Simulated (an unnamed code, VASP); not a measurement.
One calculation of TeMo2, two programs

```
Te Mo
1.0
    -2.60951    2.60951    4.38727
     2.60951   -2.60951    4.38727
     2.60951    2.60951   -4.38727
Te Mo
2 4
Direct
  0.00000 0.00000 0.00000
  0.75000 0.25000 0.50000
  0.36193 0.36193 0.00000
  0.11193 0.61193 0.50000
  0.38807 0.88807 0.50000
  0.63807 0.63807 0.00000
```

Alike in both runs: functional PBE; k mesh 10 × 10 × 10; occupations gaussian, width 0.1 eV; no spin polarisation.

The unnamed code relaxed the structure, and its values are those at the end. VASP's run is a single point on that final structure, the one shown.

```csv
,VASP,unnamed code
version,VASP 6.6.1,unnamed code
potentials or method,"VASP PAW PBE potentials, release 64 (Te, Mo_sv)","scalar-relativistic, plane waves, PAW"
plane-wave cutoff (eV),520,420
valence electrons in the cell,68,88
```

VASP gave:

| Property | Result |
| --- | --- |
| gap on the k mesh at the Fermi level (eV) | none |
| pressure (GPa) | 0.2 |
| rms of the force components (eV/Å) | 0.025 |

Problem. Estimate the unnamed code's values.

Solution. gap on the k mesh at the Fermi level (eV): none; pressure (GPa): 0.0; rms of the force components (eV/Å): 0.001.

A gap of «none» marks a metal or a gap that the smearing closes. The functional is the same, so the differences come from potentials, cutoffs and numerics. VASP's potentials hold 68 valence electrons a cell and the unnamed code's 88, so a difference there can come from the potentials and not from the codes.

Neither program's run includes spin-orbit coupling.

How long it took:

|  | unnamed code | VASP |
| --- | --- | --- |
| wall time | 98 s | not given |
| run on | 1 thread | 1 core |
| processor | Intel Xeon 6975P-C (Granite Rapids) | Intel Xeon Platinum 8488C (Sapphire Rapids) |
| launch command | `dft run input.yaml --threads 1 --pin off --max-ram 2560MiB --backend cpu --events-out ev --progress --plain --runs-dir out` | `mpirun -np 1 vasp_std > vasp.out` |

Each time is that of a single run on a shared host, so it is rough. The unnamed code's time covers its whole relaxation, of 5 steps. The unnamed code was a development build. These times show the scale of the cost.
